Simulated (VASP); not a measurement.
Crystal: BeS.

```
CELL_PARAMETERS angstrom
-0.06576 2.44157 2.44157
2.44157 -0.06576 2.44157
2.44157 2.44157 -0.06576
ATOMIC_POSITIONS crystal
Be 0.99888 0.99888 0.99888
S 0.25112 0.25112 0.25112
```

This cell differs from its parent crystal: epitaxial 111 strain +3.0%.

Base run:

```yaml
Program: VASP 6.6.1
Functional: r2SCAN
Potentials_or_basis: VASP PAW PBE potentials, release 64 (Be, S)
Cutoff: 520 eV
k_mesh: 10 × 10 × 10
Occupations: gaussian, width 0.01 eV
Spin: no spin polarisation
```

Its results: band gap on the k mesh 3.52 eV, indirect (least direct gap 5.75 eV); pressure -4.0 GPa; largest force 0.005 eV/Å.

Q: The run is repeated on the same cell with these changes: functional from r2SCAN to PBE; occupations from gaussian, width 0.01 eV to fermi-dirac, width 0.02 eV. What comes out?

A: Band gap on the k mesh 3.07 eV, indirect (least direct gap 5.04 eV); pressure -3.7 GPa; largest force 0.015 eV/Å.

Caveats: the PAW data sets were made with another functional, which shifts forces and pressure a little (some runs).

A k mesh can miss the band edges.

Wall time of the runs with 2 atoms in the input: PBE single point, 42 s; r2SCAN single point, 1.7 min. They ran on one MPI rank of Intel Xeon 6975P-C. Launch command: `mpirun -np 1 vasp_std > vasp.out`. The times give a sense of scale, and aren't a controlled comparison. The hosts were shared with other jobs, which can slow a run.
